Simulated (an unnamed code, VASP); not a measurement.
# V2O5: VASP beside the unnamed code

POSCAR

```
V2O5
1.0
    9.9843254000      0.0000000000      0.0000000000
    0.0000000000      3.5724329600      0.0000000000
    0.0000000000      0.0000000000      9.9715112500
V O
8 20
Direct
    0.1251971600      0.7500000000      0.0153807900
    0.3748028400      0.2500000000      0.5153807900
    0.6251971600      0.7500000000      0.4846192100
    0.8748028400      0.2500000000      0.9846192100
    0.0704251300      0.2500000000      0.6048044300
    0.4295748700      0.7500000000      0.1048044300
    0.5704251300      0.2500000000      0.8951955700
    0.9295748700      0.7500000000      0.3951955700
    0.0038771200      0.7500000000      0.2534397900
    0.0633726900      0.7500000000      0.5432910900
    0.0709209000      0.2500000000      0.0354744000
    0.2097943800      0.7500000000      0.8801154100
    0.2441436500      0.2500000000      0.6397683000
    0.2558563500      0.7500000000      0.1397683000
    0.2902056200      0.2500000000      0.3801154100
    0.4290791000      0.7500000000      0.5354744000
    0.4366273100      0.2500000000      0.0432910900
    0.4961228800      0.2500000000      0.7534397900
    0.5038771200      0.7500000000      0.2465602100
    0.5633726900      0.7500000000      0.9567089100
    0.5709209000      0.2500000000      0.4645256000
    0.7097943800      0.7500000000      0.6198845900
    0.7441436500      0.2500000000      0.8602317000
    0.7558563500      0.7500000000      0.3602317000
    0.7902056200      0.2500000000      0.1198845900
    0.9290791000      0.7500000000      0.9645256000
    0.9366273100      0.2500000000      0.4567089100
    0.9961228800      0.2500000000      0.7465602100
```

INCAR.step1

```
ALGO = Normal ; EDIFF = 1E-4
ENCUT = 520 ; GGA = PE
ISMEAR = -1 ; LASPH = T
LCHARG = F ; LREAL = Auto
LUSENCCL = F ; LWAVE = T
NBANDS = 132 ; NELM = 80
PREC = Accurate ; SIGMA = 0.02
```

Contents of INCAR.step2:

```
ALGO = Normal ; EDIFF = 1E-8
ENCUT = 520 ; ISIF = 2
ISMEAR = -1 ; ISTART = 1
LASPH = T ; LCHARG = F
LEFG = T ; LMIXTAU = T
LREAL = Auto ; LUSENCCL = F
LWAVE = F ; METAGGA = R2SCAN
NBANDS = 132 ; NELM = 80
PREC = Accurate ; SIGMA = 0.02
```

File KPOINTS:

```
k-points
0
Gamma
  3 6 3
```

Input for the unnamed code:

```yaml
crystal:
  lattice:
    - [9.9843254, 0.0, 0.0]
    - [0.0, 3.57243296, 0.0]
    - [0.0, 0.0, 9.97151125]
  atoms:
    - { symbol: V, position: [0.12519716, 0.75, 0.01538079] }
    - { symbol: V, position: [0.37480284, 0.25, 0.51538079] }
    - { symbol: V, position: [0.62519716, 0.75, 0.48461921] }
    - { symbol: V, position: [0.87480284, 0.25, 0.98461921] }
    - { symbol: V, position: [0.07042513, 0.25, 0.60480443] }
    - { symbol: V, position: [0.42957487, 0.75, 0.10480443] }
    - { symbol: V, position: [0.57042513, 0.25, 0.89519557] }
    - { symbol: V, position: [0.92957487, 0.75, 0.39519557] }
    - { symbol: O, position: [0.00387712, 0.75, 0.25343979] }
    - { symbol: O, position: [0.06337269, 0.75, 0.54329109] }
    - { symbol: O, position: [0.0709209, 0.25, 0.0354744] }
    - { symbol: O, position: [0.20979438, 0.75, 0.88011541] }
    - { symbol: O, position: [0.24414365, 0.25, 0.6397683] }
    - { symbol: O, position: [0.25585635, 0.75, 0.1397683] }
    - { symbol: O, position: [0.29020562, 0.25, 0.38011541] }
    - { symbol: O, position: [0.4290791, 0.75, 0.5354744] }
    - { symbol: O, position: [0.43662731, 0.25, 0.04329109] }
    - { symbol: O, position: [0.49612288, 0.25, 0.75343979] }
    - { symbol: O, position: [0.50387712, 0.75, 0.24656021] }
    - { symbol: O, position: [0.56337269, 0.75, 0.95670891] }
    - { symbol: O, position: [0.5709209, 0.25, 0.4645256] }
    - { symbol: O, position: [0.70979438, 0.75, 0.61988459] }
    - { symbol: O, position: [0.74414365, 0.25, 0.8602317] }
    - { symbol: O, position: [0.75585635, 0.75, 0.3602317] }
    - { symbol: O, position: [0.79020562, 0.25, 0.11988459] }
    - { symbol: O, position: [0.9290791, 0.75, 0.9645256] }
    - { symbol: O, position: [0.93662731, 0.25, 0.45670891] }
    - { symbol: O, position: [0.99612288, 0.25, 0.74656021] }
kpoints:
  mp_grid: { grid: [3, 6, 3] }
scf:
  occupations: { method: fermi_dirac, width: 0.02 }
hamiltonian:
  xc: r2scan
  pseudopotentials: { kind: paw }
output:
  forces: true
  stress: true
  populations: true
  efg:
    quadrupole_moments_barn: { V: -0.052, O: -0.02558 }
    contact_densities: true
  write_density: true
  write_potential: true
  elf: true
  volumetric_format: npy
```

Alike in both runs: task electric field gradients; functional r2SCAN; k mesh 3 × 6 × 3; occupations fermi-dirac, width 0.02 eV; no spin polarisation.

```csv
,VASP,unnamed code
version,VASP 6.6.1,unnamed code
potentials or method,"VASP PAW PBE potentials, release 64 (V_sv, O)","plane-wave PAW, scalar-relativistic"
plane-wave cutoff (eV),520,500
valence electrons in the cell,224,224
```

The unnamed code gave:

| Property | Result |
| --- | --- |
| gap on the k mesh at the Fermi level (eV) | 2.29 |
| pressure (GPa) | -2.9 |
| traceless stress, the component that is largest in VASP (GPa) | 1.75 |
| rms of the force components (eV/Å) | 0.448 |
| size of Vzz on the site where it differs most (V/Å²) | 17.7 |

Question: Which values does VASP return?

Answer: gap on the k mesh at the Fermi level (eV): 2.29; pressure (GPa): -1.2; traceless stress, the component that is largest in VASP (GPa): 0.58; rms of the force components (eV/Å): 0.147; size of Vzz on the site where it differs most (V/Å²): 20.7.

VASP's potentials were made for PBE, not for r2SCAN. Atom by atom the forces differ by 0.303 eV/Å (rms over components). One of these differences is far larger than is usual between the two programs; its cause wasn't traced.

Cost of the runs:

- unnamed code: 196 s of wall time on 1 thread of an Arm Neoverse V2, started by `dft run input.yaml --threads 1 --pin off --max-ram 3072MiB --backend cpu --events-out ev --progress --plain --runs-dir out`.

Each time is that of a single run on a shared host, so it is rough. A run may also have computed things that aren't shown. The unnamed code was a development build.
